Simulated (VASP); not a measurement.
Write the native input for VASP 6.6.1 that does the following.

| Property | Result |
| --- | --- |
| Task | single point |
| Functional | PBE |
| Potentials or basis | VASP PAW PBE potentials, release 64 (Pt) |
| Cutoff | 400 eV |
| k mesh | 13 × 13 × 1 |
| Occupations | fermi-dirac, width 0.08 eV |
| Spin | no spin polarisation |
| Dipole correction | yes |
| Further INCAR settings | ALGO = Normal; EDIFF = 1e-06; NBANDS = 28; NELMDL = -8 |

The structure of Pt lies in POSCAR:

```
Pt
1.0
    2.8080030018      0.0000000000      0.0000000000
   -1.4040015009      2.4318019335      0.0000000000
    0.0000000000      0.0000000000     22.8782000000
Pt
4
Direct
    0.0000000000      0.0000000000      0.3496784155
    0.3333333340      0.6666666660      0.4498928048
    0.6666666670      0.3333333330      0.5501071946
    0.0000000000      0.0000000000      0.6503215845
```

One way to write it, as run:

INCAR

```
ALGO = Normal
DIPOL = 0.5 0.5 0.500
EDIFF = 1E-6
ENCUT = 400
GGA = PE
GGA_COMPAT = False
IDIPOL = 3
ISIF = 2
ISMEAR = -1
LASPH = True
LCHARG = True
LDIPOL = True
LELF = True
LREAL = False
LVACPOTAV = True
LVHAR = True
LWAVE = False
NBANDS = 28
NELM = 120
NELMDL = -8
PREC = Accurate
SIGMA = 0.08
```

KPOINTS

```
k-points
0
Gamma
  13 13 1
```

Potentials or basis: VASP PAW PBE potentials, release 64 (Pt).

Command:

```bash
$ cat potpaw_PBE.64/Pt/POTCAR > POTCAR
$ mpirun -np 1 vasp_std > vasp.out
```

Results of the run:

```yaml
Largest_force: 0.202 eV/Å
Band_gap_on_the_k_mesh: zero (bands 20 and 21 overlap by 1.30 eV)
```

Caveat: spin-orbit coupling is left out, which moves the levels of the heavy elements.

Wall time 99 s on 1 thread of AMD EPYC (Zen 3) (shared host), peak memory 0.19 GiB.
